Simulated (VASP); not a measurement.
# Ni (P1) in VASP: single point with PBE

Aim: the single point of Ni with PBE.

Everything below comes from runs of VASP 6.6.1. Logs are shortened: lines on timing, memory, paths and dates and some standing lists are left out, and cuts for length are marked.

## (1) The cell of the first run

The typed cell holds 15 atoms: a = 7.040 Å, b = 7.040 Å, c = 3.520 Å, α = 90.00°, β = 90.00°, γ = 90.00°.

## (2) Single point, PBE, collinear spin, ferrimagnetic start

File INCAR:

```
SYSTEM = Ni
  ALGO = All
  EDIFF = 1E-6
  ENCUT = 540
  GGA = PE
  GGA_COMPAT = .False.
  ISEARCH = 1
  ISIF = 2
  ISMEAR = -1
  ISPIN = 2
  ISYM = 0
  LASPH = .True.
  LCHARG = .False.
  LMAXMIX = 4
  LORBIT = 11
  LREAL = .False.
  LWAVE = .False.
  MAGMOM = 1.8 -1.8 1.8 -1.8 1.8 -1.8 1.8 -1.8 1.8 -1.8 1.8 -1.8 1.8 -1.8 1.8
  NBANDS = 92
  NELM = 300
  PREC = Accurate
  SIGMA = 0.1
```

File KPOINTS:

```
k-points
0
Gamma
  1 1 1
  0 0 0
```

File POSCAR:

```
Ni
1.0
    7.0400000000      0.0000000000      0.0000000000
    0.0000000000      7.0400000000      0.0000000000
    0.0000000000      0.0000000000      3.5200000000
Ni
15
Direct
    0.9941936000      0.9984345000      0.0051517000
    0.0002308000      0.2475907000      0.4948353000
    0.2484907000      0.9933459000      0.5190243000
    0.2506425000      0.2500810000      0.9790380000
    0.9866284000      0.5058590000      0.0083864000
    0.9984658000      0.7468223000      0.5199580000
    0.2488372000      0.4889946000      0.4978403000
    0.2500002000      0.7503271000      0.9928292000
    0.5037668000      0.9997331000      0.0029981000
    0.5045611000      0.2518805000      0.5106985000
    0.7472629000      0.0002946000      0.5001738000
    0.7393824000      0.2651780000      0.0093495000
    0.5059339000      0.4950268000      0.9971305000
    0.4952349000      0.7517372000      0.4938765000
    0.7497380000      0.5070736000      0.4960555000
```

Potentials or basis: VASP PAW PBE potentials, release 64 (Ni).

On the command line:

```sh
cat potpaw_PBE.64/Ni/POTCAR > POTCAR
mpirun -np 4 vasp_gam > vasp.out
```

OUTCAR:

```text
SYSTEM = Ni
   EDIFF = 1E-6
   ENCUT = 540
   GGA = PE
   ISIF = 2
   ISMEAR = -1
   ISPIN = 2
   ISYM = 0
   LASPH = .True.
   LORBIT = 11
   LREAL = .False.
   NELM = 300
   PREC = Accurate

 ion  position               nearest neighbor table
   1  0.994  0.998  0.005-   2 2.46   6 2.46  11 2.46   3 2.48  11 2.49   8 2.51   2 2.51   4 2.53
                             6 2.53   3 2.55  12 2.60
   2  0.000  0.248  0.495-   7 2.44   4 2.45   1 2.46  11 2.49   5 2.50   3 2.50   1 2.51  12 2.51
                             4 2.53  15 2.54   5 2.57  12 2.58
   3  0.248  0.993  0.519-   8 2.39   4 2.43  14 2.43   6 2.47   9 2.48   1 2.48   2 2.50   8 2.52
                             1 2.55   9 2.56  10 2.56   4 2.62
   4  0.251  0.250  0.979-   7 2.39   3 2.43  10 2.43   2 2.45   7 2.48  13 2.49   9 2.51   2 2.53
                             1 2.53  10 2.59   5 2.59   3 2.62
   5  0.987  0.506  0.008-  15 2.39   6 2.42  12 2.43  15 2.46   6 2.48   2 2.50   7 2.53   8 2.53
                             2 2.57   7 2.58   4 2.59
   6  0.998  0.747  0.520-   5 2.42   8 2.43  15 2.43   1 2.46   3 2.47   5 2.48  11 2.51   7 2.53
                             1 2.53   8 2.56
   7  0.249  0.489  0.498-   4 2.39   2 2.44  10 2.46   4 2.48  13 2.52  13 2.53   5 2.53   6 2.53
                             8 2.53  14 2.54   8 2.56   5 2.58
   8  0.250  0.750  0.993-   3 2.39   6 2.43  14 2.46  14 2.47   9 2.51   1 2.51   3 2.52   5 2.53
                             7 2.53  13 2.54   7 2.56   6 2.56
   9  0.504  1.000  0.003-  11 2.45  14 2.46  11 2.46   3 2.48  10 2.48  12 2.50  14 2.50   8 2.51
                             4 2.51  10 2.52   3 2.56
  10  0.505  0.252  0.511-  12 2.41  12 2.42  13 2.42   4 2.43   7 2.46  11 2.46   9 2.48  13 2.49
                            15 2.49   9 2.52   3 2.56   4 2.59
  11  0.747  0.000  0.500-   9 2.45  10 2.46   1 2.46   9 2.46   1 2.49   2 2.49  14 2.49   6 2.51
                            12 2.54  12 2.59
  12  0.739  0.265  0.009-  13 2.31  10 2.41  15 2.42  10 2.42   5 2.43  15 2.48   9 2.50   2 2.51
                            11 2.54   2 2.58  11 2.59   1 2.60
  13  0.506  0.495  0.997-  12 2.31  10 2.42  15 2.46  15 2.46  10 2.49   4 2.49  14 2.52   7 2.52
                             7 2.53  14 2.53   8 2.54
  14  0.495  0.752  0.494-   3 2.43   9 2.46   8 2.46   8 2.47  15 2.49  11 2.49   9 2.50  13 2.52
                            13 2.53   7 2.54
  15  0.750  0.507  0.496-   5 2.39  12 2.42   6 2.43   5 2.46  13 2.46  13 2.46  12 2.48  14 2.49
                            10 2.49   2 2.54

IMPORTANT INFORMATION: All symmetrisations will be switched off!
NOSYMM: (Re-)initialisation of all symmetry stuff for point group C_1.

----------------------------------------------------------------------------------------

                                     Primitive cell

  volume of cell :     174.4568

  direct lattice vectors                    reciprocal lattice vectors
     7.040000000  0.000000000  0.000000000     0.142045455  0.000000000  0.000000000
     0.000000000  7.040000000  0.000000000     0.000000000  0.142045455  0.000000000
     0.000000000  0.000000000  3.520000000     0.000000000  0.000000000  0.284090909

  length of vectors
     7.040000000  7.040000000  3.520000000     0.142045455  0.142045455  0.284090909

  position of ions in fractional coordinates (direct lattice)
     0.994193600  0.998434500  0.005151700
     0.000230800  0.247590700  0.494835300
     0.248490700  0.993345900  0.519024300
     0.250642500  0.250081000  0.979038000
     0.986628400  0.505859000  0.008386400
     0.998465800  0.746822300  0.519958000
     0.248837200  0.488994600  0.497840300
     0.250000200  0.750327100  0.992829200
     0.503766800  0.999733100  0.002998100
     0.504561100  0.251880500  0.510698500
     0.747262900  0.000294600  0.500173800
     0.739382400  0.265178000  0.009349500
     0.505933900  0.495026800  0.997130500
     0.495234900  0.751737200  0.493876500
     0.749738000  0.507073600  0.496055500

  ion indices of the primitive-cell ions
   primitive index   ion index
                 1           1
                 2           2
                 3           3
                 4           4
                 5           5
                 6           6
                 7           7
                 8           8
                 9           9
                10          10
                11          11
                12          12
                13          13
                14          14
                15          15

----------------------------------------------------------------------------------------

 KPOINTS: k-points

Automatic generation of k-mesh.
 Grid dimensions read from file:
 generate k-points for:    1    1    1

 Generating k-lattice:

  Cartesian coordinates                     Fractional coordinates (reciprocal lattice)
     0.142045455  0.000000000  0.000000000     1.000000000  0.000000000  0.000000000
     0.000000000  0.142045455  0.000000000     0.000000000  1.000000000  0.000000000
     0.000000000  0.000000000  0.284090909     0.000000000  0.000000000  1.000000000

  Length of vectors
     0.142045455  0.142045455  0.284090909

  Shift w.r.t. Gamma in fractional coordinates (k-lattice)
     0.000000000  0.000000000  0.000000000

 Subroutine IBZKPT returns following result:
 ===========================================

 Found      1 irreducible k-points:

 Following reciprocal coordinates:
            Coordinates               Weight
  0.000000  0.000000  0.000000      1.000000
   k-points           NKPTS =      1   k-points in BZ     NKDIM =      1   number of bands    NBANDS=     92
   number of dos      NEDOS =    301   number of ions     NIONS =     15
   total plane-waves  NPLWV =  81648
   dimension x,y,z NGX =    54 NGY =   54 NGZ =   28
   dimension x,y,z NGXF=   108 NGYF=  108 NGZF=   56
   ions per type =              15
   NGX,Y,Z   is equivalent  to a cutoff of  12.75, 12.75, 13.22 a.u.
   NGXF,Y,Z  is equivalent  to a cutoff of  25.50, 25.50, 26.45 a.u.
 SYSTEM =  Ni
   PREC   = accura    normal or accurate (medium, high low for compatibility)
   ISTART =      0    job   : 0-new  1-cont  2-samecut
   ICHARG =      2    charge: 1-file 2-atom 10-const
   ISPIN  =      2    spin polarized calculation?
   LNONCOLLINEAR =      F non collinear calculations
   LSORBIT =      F    spin-orbit coupling
   LASPH  =      T    aspherical Exc in radial PAW
   ENCUT  =  540.0 eV  39.69 Ry    6.30 a.u.  13.34 13.34  6.67*2*pi/ulx,y,z
   NELM   =    300;   NELMIN=  2; NELMDL= -5     # of ELM steps
   EDIFF  = 0.1E-05   stopping-criterion for ELM
   LREAL  =      F    real-space projection
   EDIFFG = 0.1E-04   stopping-criterion for IOM
   NSW    =      0    number of steps for IOM
   IBRION =     -1    ionic relax: 0-MD 1-quasi-New 2-CG
   NFREE  =      0    steps in history (QN), initial steepest desc. (CG)
   ISIF   =      2    stress and relaxation
   ISYM   =      0    0-nonsym 1-usesym 2-fastsym
   POTIM  = 0.5000    time-step for ionic-motion
   TEBEG  =    0.0;   TEEND  =   0.0 temperature during run
   PSTRESS=    0.0 pullay stress
   NELECT =     150.0000    total number of electrons
   NUPDOWN=      -1.0000    fix difference up-down
   EMIN   =  10.00;   EMAX   =-10.00  energy-range for DOS
   EFERMI =   0.00;   METHOD = LEGACY
   ISMEAR =    -1;   SIGMA  =   0.10  broadening in eV -4-tet -1-fermi 0-gaus
   EFERMI_NEDOS =   21; number of points for ismear=-14 and -15
   IALGO  =     58    algorithm
   IMIX   =      4    mixing-type and parameters
     AMIX     =   0.40;   BMIX     =  1.00
     AMIX_MAG =   1.60;   BMIX_MAG =  1.00
  volume/ion in A,a.u.               =      11.63        78.49
  Fermi-wavevector in a.u.,A,eV,Ry     =   1.556716  2.941766 32.971858  2.423363
  Thomas-Fermi vector in A             =   2.660471
   LORBIT       =     11    0 simple, 1 ext, 2 COOP (PROOUT), +10 PAW based schemes
   GGA     = PE    functional components
   LHFCALC =     F    Hartree Fock is set to
   AEXX    =    0.0000 exact exchange contribution
   IVDW    =     0    specifies the selected vdW correction
   LEPSILON=     F    determine dielectric tensor
   LRPA    =     F    only Hartree local field effects (RPA)
 spin polarized calculation
  energy-cutoff  :      540.00
  volume of cell :      174.46
 maximum number of plane-waves:      2471
 NGX is ok and might be reduce to    54

 number of electron     150.0000004 magnetization       9.9323633

 Free energy of the ion-electron system (eV)
  ---------------------------------------------------
  ext. energy  EPLUGINS =         0.00000000
  ---------------------------------------------------
  free energy    TOTEN  =       -86.72213590 eV

  energy without entropy =      -86.24696107  energy(sigma->0) =      -86.48454849

 E-fermi :   8.8423     XC(G=0): -12.7652

 val. band max:        8.8376069181   @ k =   0.0000   0.0000   0.0000
 cond. band min:       8.8880127239   @ k =   0.0000   0.0000   0.0000
 fundamental gap:      0.0504058058
 Fermi energy:         8.8422731651

 spin component 1

 k-point     1 :       0.0000    0.0000    0.0000
  band No.  band energies     occupation
      1      -0.2293      1.00000
      2       2.4233      1.00000
      3       2.5703      1.00000
      4       2.6343      1.00000
      5       3.1217      1.00000
      6       4.1064      1.00000
[... 79 lines left out ...]
     86      11.4420      0.00000
     87      11.4674      0.00000
 Fermi energy:         8.8422731651

 spin component 2

 k-point     1 :       0.0000    0.0000    0.0000
  band No.  band energies     occupation
      1      -0.2456      1.00000
      2       2.4297      1.00000
      3       2.5901      1.00000
      4       2.6499      1.00000
      5       3.1611      1.00000
      6       4.3739      1.00000
[... 79 lines left out ...]
     86      11.4517      0.00000
     87      11.4797      0.00000
 [bands above 87 left out]

------------------------ aborting loop because EDIFF is reached ----------------------------------------

  FORCE on cell =-STRESS in cart. coord.  units (eV):
  Direction    XX          YY          ZZ          XY          YZ          ZX
  --------------------------------------------------------------------------------------
  -------------------------------------------------------------------------------------
  Total        7.5162465      7.6250949    -27.6579208     -0.0969555     -0.1147526      0.2307758
  in kB       69.0277333     70.0273758   -254.0049202     -0.8904203     -1.0538655      2.1193996
  external PRESSURE =     -38.3166037 kB  Pullay stress =       0.0000000 kB

 VOLUME and BASIS-vectors are now :
 -----------------------------------------------------------------------------
  energy-cutoff  :      540.00
  volume of cell :      174.46
      direct lattice vectors                 reciprocal lattice vectors
     7.040000000  0.000000000  0.000000000     0.142045455  0.000000000  0.000000000
     0.000000000  7.040000000  0.000000000     0.000000000  0.142045455  0.000000000
     0.000000000  0.000000000  3.520000000     0.000000000  0.000000000  0.284090909

 POSITION                                       TOTAL-FORCE (eV/Angst)
 -----------------------------------------------------------------------------------
      6.99912      7.02898      0.01813        -0.345275     -0.163385      0.077710
      0.00162      1.74304      1.74182        -0.354953      0.040701      0.138561
      1.74937      6.99316      1.82697        -0.017969      0.311814     -0.722894
      1.76452      1.76057      3.44621        -0.201385     -0.147117      0.785869
      6.94586      3.56125      0.02952         0.298933      0.196397     -0.157892
      7.02920      5.25763      1.83025        -0.582579      0.170819     -0.439016
      1.75181      3.44252      1.75240        -0.041468      0.683045     -0.150289
      1.76000      5.28230      3.49476         0.003256     -0.366226      0.494470
      3.54652      7.03812      0.01055         0.232528     -0.303297      0.070448
      3.55211      1.77324      1.79766        -0.175836     -0.271295     -0.456694
      5.26073      0.00207      1.76061         0.136654     -0.631902      0.113680
      5.20525      1.86685      0.03291         0.814207     -1.104730     -0.220983
      3.56177      3.48499      3.50990        -0.410179      1.125555      0.117373
      3.48645      5.29223      1.73845         0.720904     -0.225229      0.106989
      5.27816      3.56980      1.74612        -0.076839      0.684850      0.242668
 -----------------------------------------------------------------------------------
    total drift:                               -0.000647     -0.000944     -0.000356

  FREE ENERGIE OF THE ION-ELECTRON SYSTEM (eV)
  ---------------------------------------------------
  free  energy   TOTEN  =       -86.7221358999 eV

  energy  without entropy=      -86.2469415300  energy(sigma->0) =      -86.48453871

 total charge

# of ion       s       p       d       tot
------------------------------------------
    1        0.510   0.354   8.379   9.244
    2        0.517   0.380   8.400   9.298
    3        0.521   0.393   8.406   9.320
    4        0.519   0.395   8.384   9.298
    5        0.516   0.368   8.386   9.270
    6        0.525   0.352   8.371   9.248
    7        0.518   0.382   8.405   9.305
    8        0.512   0.401   8.391   9.304
    9        0.516   0.366   8.385   9.267
   10        0.528   0.414   8.415   9.357
   11        0.519   0.339   8.372   9.231
   12        0.526   0.424   8.412   9.361
   13        0.526   0.381   8.399   9.306
   14        0.523   0.343   8.370   9.236
   15        0.531   0.369   8.384   9.284
--------------------------------------------------
tot          7.806   5.662 125.861 139.330

 magnetization (x)

# of ion       s       p       d       tot
------------------------------------------
    1       -0.004  -0.016   0.723   0.703
    2       -0.006  -0.016   0.701   0.678
    3       -0.007  -0.016   0.704   0.681
    4       -0.004  -0.018   0.817   0.796
    5       -0.004  -0.016   0.715   0.695
    6       -0.007  -0.015   0.738   0.716
    7       -0.006  -0.017   0.687   0.664
    8       -0.006  -0.019   0.552   0.528
    9       -0.004  -0.016   0.719   0.699
   10       -0.006  -0.017   0.698   0.674
   11       -0.007  -0.015   0.709   0.688
   12       -0.006  -0.019   0.519   0.494
   13       -0.004  -0.016   0.696   0.676
   14       -0.007  -0.014   0.724   0.703
   15       -0.007  -0.015   0.712   0.690
--------------------------------------------------
tot         -0.083  -0.245  10.413  10.085
```

It took 3.3 min on 4 MPI ranks of Intel Xeon 6975P-C (Granite Rapids), shared host; peak memory 0.17 GiB.

Results:

| Quantity | Value |
| --- | --- |
| Free energy | -86.7221 eV |
| Pressure | -3.8 GPa |
| Largest force | 1.390 eV/Å |
| Net moment | 9.93 μB per cell |
| Site moments | Ni +0.70, +0.68, +0.80, +0.69, +0.72, +0.66, +0.53, +0.67, +0.49 (each value once) μB |
| Valence electrons inside the program's atomic spheres | Ni 9.24, 9.30, 9.32, 9.27, 9.25, 9.36, 9.23, 9.31, 9.28 (each value once) |

Forces on the atoms (eV/Å):
```
Ni  -0.345 -0.163  0.078
Ni  -0.355  0.041  0.139
Ni  -0.018  0.312 -0.723
Ni  -0.201 -0.147  0.786
Ni   0.299  0.196 -0.158
Ni  -0.583  0.171 -0.439
Ni  -0.041  0.683 -0.150
Ni   0.003 -0.366  0.494
Ni   0.233 -0.303  0.070
Ni  -0.176 -0.271 -0.457
Ni   0.137 -0.632  0.114
Ni   0.814 -1.105 -0.221
Ni  -0.410  1.126  0.117
Ni   0.721 -0.225  0.107
Ni  -0.077  0.685  0.243
```

Stress tensor (GPa, compression positive):
```
  6.90  -0.09   0.21
 -0.09   7.00  -0.11
  0.21  -0.11 -25.40
```

Levels at points of the mesh, in eV from the Fermi level:
Spin up:
| k point | band 77 | band 78 | band 79 | band 80 | band 81 | band 82 | band 83 | band 84 |
| --- | --- | --- | --- | --- | --- | --- | --- | --- |
| (0.00, 0.00, 0.00) | -0.60 | -0.58 | -0.51 | -0.43 | 0.62 | 0.92 | 0.98 | 1.00 |
Spin down:
```tsv
k point	band 68	band 69	band 70	band 71	band 72	band 73
(0.00, 0.00, 0.00)	-0.17	-0.09	0.00	0.05	0.05	0.14
```

Caveat: the k points lie up to 1.78 Å⁻¹ apart, too coarse for converged energies, forces and pressures; forces of over 1 eV/Å act on the atoms, so gaps and moduli don't describe the material at rest.
